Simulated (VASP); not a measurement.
# Cd (Fm-3m) in VASP: further runs

Runs on Cd. Level: PBE. Tasks: electric field gradients, single point.

Program: VASP 6.6.1. These are calculated values, not measurements. Logs are shortened: lines on timing, memory, paths and dates and some standing lists are left out, and cuts for length are marked.

## Step 1: The cell of the first run

It takes space group Fm-3m (No. 225, cubic). Conventional cell: a = 4.544 Å, b = 4.544 Å, c = 4.544 Å, α = 90.00°, β = 90.00°, γ = 90.00°. Cd (site symmetry m-3m) has 12 Cd at 3.21 Å within 4.2 Å.

This isn't the form of Cd at room conditions, which is hcp.

## Step 2: Electric field gradients, PBE (23.45 Å³/atom)

INCAR reads:

```
SYSTEM = Cd
ALGO = Normal
EDIFF = 1E-8
ENCUT = 520
GGA = PE
ISIF = 2
ISMEAR = -1
LASPH = .TRUE.
LCHARG = .FALSE.
LEFG = .TRUE.
LREAL = .FALSE.
LWAVE = .FALSE.
NBANDS = 12
NELM = 80
PREC = Accurate
SIGMA = 0.03
```

KPOINTS reads:

```
k-points
0
G
  14 14 14
  0 0 0
```

POSCAR reads:

```
Cd
1.0
    0.0000000000      2.2717985027      2.2717985027
    2.2717985027      0.0000000000      2.2717985027
    2.2717985027      2.2717985027      0.0000000000
Cd
1
Direct
    0.0000000000      0.0000000000      0.0000000000
```

Potentials or basis: VASP PAW PBE potentials, release 64 (Cd).

Launch:

```
> cat potpaw_PBE.64/Cd/POTCAR > POTCAR
> mpirun -np 1 vasp_std > vasp.out
```

OUTCAR:

```text
SYSTEM = Cd
   EDIFF = 1E-8
   ENCUT = 520
   GGA = PE
   ISIF = 2
   ISMEAR = -1
   LASPH = .TRUE.
   LREAL = .FALSE.
   NELM = 80
   PREC = Accurate

 ion  position               nearest neighbor table
   1  0.000  0.000  0.000-

  LATTYP: Found a face centered cubic cell.
 ALAT       =     4.5435970054

  Lattice vectors:

 A1 = (   0.0000000000,   2.2717985027,   2.2717985027)
 A2 = (   2.2717985027,   0.0000000000,   2.2717985027)
 A3 = (   2.2717985027,   2.2717985027,   0.0000000000)

Analysis of symmetry for initial positions (statically):
=====================================================================
 Subroutine PRICEL returns:
 Original cell was already a primitive cell.

 Routine SETGRP: Setting up the symmetry group for a
 face centered cubic supercell.

 Subroutine GETGRP returns: Found 48 space group operations
 (whereof 48 operations were pure point group operations)
 out of a pool of 48 trial point group operations.

The static configuration has the point symmetry O_h .

Analysis of symmetry for dynamics (positions and initial velocities):
=====================================================================
 Subroutine PRICEL returns:
 Original cell was already a primitive cell.

 Routine SETGRP: Setting up the symmetry group for a
 face centered cubic supercell.

 Subroutine GETGRP returns: Found 48 space group operations
 (whereof 48 operations were pure point group operations)
 out of a pool of 48 trial point group operations.

The dynamic configuration has the point symmetry O_h .

 Subroutine INISYM returns: Found 48 space group operations
 (whereof 48 operations are pure point group operations),
 and found     1 'primitive' translations

----------------------------------------------------------------------------------------

                                     Primitive cell

  volume of cell :      23.4498

  direct lattice vectors                    reciprocal lattice vectors
     0.000000000  2.271798503  2.271798503    -0.220089942  0.220089942  0.220089942
     2.271798503  0.000000000  2.271798503     0.220089942 -0.220089942  0.220089942
     2.271798503  2.271798503  0.000000000     0.220089942  0.220089942 -0.220089942
[... 124 lines left out ...]
  ---------------------------------------------------
  free energy    TOTEN  =        -0.74557407 eV

  energy without entropy =       -0.74513899  energy(sigma->0) =       -0.74535653

 E-fermi :   2.2957     XC(G=0): -10.6132

 val. band max:        2.2077909432   @ k =  -0.4286   0.4286   0.0000
 cond. band min:       2.3135903590   @ k =   0.5000   0.1429   0.0000
 fundamental gap:      0.1057994157
 Fermi energy:         2.2956560383

 k-point     1 :       0.0000    0.0000    0.0000
  band No.  band energies     occupation
      1      -6.6222      2.00000
      2      -6.6222      2.00000
      3      -6.6222      2.00000
      4      -6.2353      2.00000
      5      -6.2353      2.00000
      6      -5.9339      2.00000
      7      15.9730      0.00000
      8      16.5775      0.00000
      9      16.5775      0.00000
     10      16.5775      0.00000
     11      19.8499      0.00000
     12      19.8499      0.00000
[... 331 lines left out ...]
 k-point    24 :       0.2857    0.1429    0.0000
  band No.  band energies     occupation
      1      -6.8130      2.00000
      2      -6.5153      2.00000
      3      -6.4136      2.00000
      4      -6.3870      2.00000
      5      -6.0743      2.00000
      6      -3.9676      2.00000
      7       9.0494      0.00000
      8      12.5704      0.00000
      9      14.0768      0.00000
     10      14.6390      0.00000
     11      17.5199      0.00000
     12      21.7795      0.00000

 [... further k-points ...]

------------------------ aborting loop because EDIFF is reached ----------------------------------------

  FORCE on cell =-STRESS in cart. coord.  units (eV):
  Direction    XX          YY          ZZ          XY          YZ          ZX
  --------------------------------------------------------------------------------------
  -------------------------------------------------------------------------------------
  Total       -0.1434565     -0.1434565     -0.1434565     -0.0000000     -0.0000000     -0.0000000
  in kB       -9.8014714     -9.8014714     -9.8014714     -0.0000000     -0.0000000     -0.0000000
  external PRESSURE =      -9.8014714 kB  Pullay stress =       0.0000000 kB

 VOLUME and BASIS-vectors are now :
 -----------------------------------------------------------------------------
  energy-cutoff  :      520.00
  volume of cell :       23.45
      direct lattice vectors                 reciprocal lattice vectors
     0.000000000  2.271798503  2.271798503    -0.220089942  0.220089942  0.220089942
     2.271798503  0.000000000  2.271798503     0.220089942 -0.220089942  0.220089942
     2.271798503  2.271798503  0.000000000     0.220089942  0.220089942 -0.220089942

 POSITION                                       TOTAL-FORCE (eV/Angst)
 -----------------------------------------------------------------------------------
      0.00000      0.00000      0.00000        -0.000000      0.000000      0.000000
 -----------------------------------------------------------------------------------
    total drift:                               -0.000000      0.000000     -0.000000

  FREE ENERGIE OF THE ION-ELECTRON SYSTEM (eV)
  ---------------------------------------------------
  free  energy   TOTEN  =        -0.7455740677 eV

  energy  without entropy=       -0.7451389871  energy(sigma->0) =       -0.74535653

 Electric field gradients (V/A^2)
---------------------------------------------------------------------
 ion       V_xx      V_yy      V_zz      V_xy      V_xz      V_yz
---------------------------------------------------------------------
   1       0.000    -0.000    -0.000    -0.001    -0.001    -0.001
---------------------------------------------------------------------

 Electric field gradients after diagonalization (V/A^2)
 (convention: |V_zz| > |V_xx| > |V_yy|)
----------------------------------------------------------------------
 ion       V_xx      V_yy      V_zz     asymmetry (V_yy - V_xx)/ V_zz
----------------------------------------------------------------------
   1       0.001     0.001    -0.002       0.000
----------------------------------------------------------------------

           NMR quadrupolar parameters

 Cq : quadrupolar parameter    Cq=e*Q*V_zz/h
 eta: asymmetry parameters     (V_yy - V_xx)/ V_zz
 Q  : nuclear electric quadrupole moment in mb (millibarn)
----------------------------------------------------------------------
 ion       Cq(MHz)       eta       Q (mb)
----------------------------------------------------------------------
   1      -0.000       0.000       1.000
----------------------------------------------------------------------
```

OSZICAR:

```text
N       E                     dE             d eps       ncg     rms          rms(c)
DAV:   1     0.717064442966E+02    0.71706E+02   -0.69355E+03  2656   0.981E+02
DAV:   2     0.562756914830E+00   -0.71144E+02   -0.67855E+02  2700   0.236E+02
DAV:   3    -0.780602144612E+00   -0.13434E+01   -0.13428E+01  2996   0.365E+01
DAV:   4    -0.782361282837E+00   -0.17591E-02   -0.17591E-02  2788   0.131E+00
DAV:   5    -0.782365654047E+00   -0.43712E-05   -0.43714E-05  2984   0.650E-02    0.255E+00
DAV:   6    -0.746206789959E+00    0.36159E-01   -0.10182E-01  2968   0.394E+00    0.212E+00
DAV:   7    -0.745131500759E+00    0.10753E-02   -0.96039E-03  2872   0.995E-01    0.108E+00
DAV:   8    -0.745533603432E+00   -0.40210E-03   -0.14317E-03  2680   0.498E-01    0.590E-02
DAV:   9    -0.745569988056E+00   -0.36385E-04   -0.17598E-05  2972   0.393E-02    0.969E-03
DAV:  10    -0.745574207730E+00   -0.42197E-05   -0.33393E-06  2700   0.198E-02    0.124E-03
DAV:  11    -0.745574102515E+00    0.10522E-06   -0.15357E-08  2952   0.117E-03    0.585E-04
DAV:  12    -0.745574059021E+00    0.43494E-07   -0.34562E-09  1604   0.712E-04    0.327E-05
DAV:  13    -0.745574067651E+00   -0.86291E-08   -0.50528E-11  1480   0.727E-05
   1 F= -.74557407E+00 E0= -.74535653E+00  d E =-.435081E-03
```

It took 34 s on 1 thread of AMD EPYC 7R13, shared host; peak memory 0.13 GiB.

Results:

* Free energy: -0.7456 eV
* Pressure: -1.0 GPa
* Band gap on the k mesh: zero (bands 6 and 7 overlap by 2.83 eV)
* Largest electric field gradient by atom: under 0.05 V/Å² on every atom

(Continued in part 2 of 2.)

The gap in the log of VASP goes by the Fermi energy; the results here count the filled bands.